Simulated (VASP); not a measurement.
A run of VASP 6.6.1 is set up as follows.

Contents of INCAR:

```
SYSTEM = CdRh3
ALGO = Normal
EDIFF = 1E-6
ENCUT = 400
GGA = PE
GGA_COMPAT = .FALSE.
ISIF = 2
ISMEAR = -1
LASPH = .TRUE.
LCHARG = .TRUE.
LELF = .TRUE.
LREAL = .FALSE.
LVHAR = .TRUE.
LWAVE = .FALSE.
NBANDS = 67
NELM = 120
PREC = Accurate
SIGMA = 0.05
```

Contents of KPOINTS:

```
k-points
0
G
  3 3 3
  0 0 0
```

File POSCAR:

```
CdRh3
1.0
   -0.0010400000      0.0025700000      5.3931140000
    4.3492500000     -3.0779350000      2.6942540000
    4.3484770000      3.0753770000     -2.6959290000
Rh Cd
6 2
Direct
    0.4471152500      1.0313385587      0.4608521038
    0.0225156069      0.9433406301      0.5080558505
    0.5479027031      0.4591305827      1.0581840796
    0.9893862948      0.5068588305      0.9753070312
    0.5133442562      0.5023896785      0.5152062593
    1.0441609448      0.4679097529      0.5278235195
    0.5102378863      1.0227321451     -0.0005073350
    0.9741012318      1.0288103813      0.9788787004
```

Potentials or basis: VASP PAW PBE potentials, release 64 (Rh_pv, Cd).

Launch:

```console
$ cat potpaw_PBE.64/Rh_pv/POTCAR potpaw_PBE.64/Cd/POTCAR > POTCAR
$ mpirun -np 1 vasp_std > vasp.out
```

Problem. What does it give for the pressure?

Solution. -16.3 GPa.

Problem. What does it give for the largest force?

Solution. 1.789 eV/Å.

Problem. Predict the band gap on the k mesh.

Solution. Zero (bands 57 and 58 overlap by 0.49 eV).

Forces in eV/Å, atoms in the order of the input:
```
Rh   0.421  0.053  0.211
Rh   0.196  0.481  0.303
Rh   0.931 -0.084  0.196
Rh   0.056 -0.432 -0.008
Rh  -0.083 -0.484  0.065
Rh   0.000 -0.466 -0.457
Cd  -0.827  0.631 -1.455
Cd  -0.693  0.302  1.145
```

Caveat: the k points lie up to 0.46 Å⁻¹ apart; forces of over 1 eV/Å act on the atoms, so gaps and moduli don't describe the material at rest.

The PBE single point behind this (8 atoms in its input) took 2.1 min on one MPI rank of Intel Xeon (Emerald Rapids). The host was shared, so the time is rough.
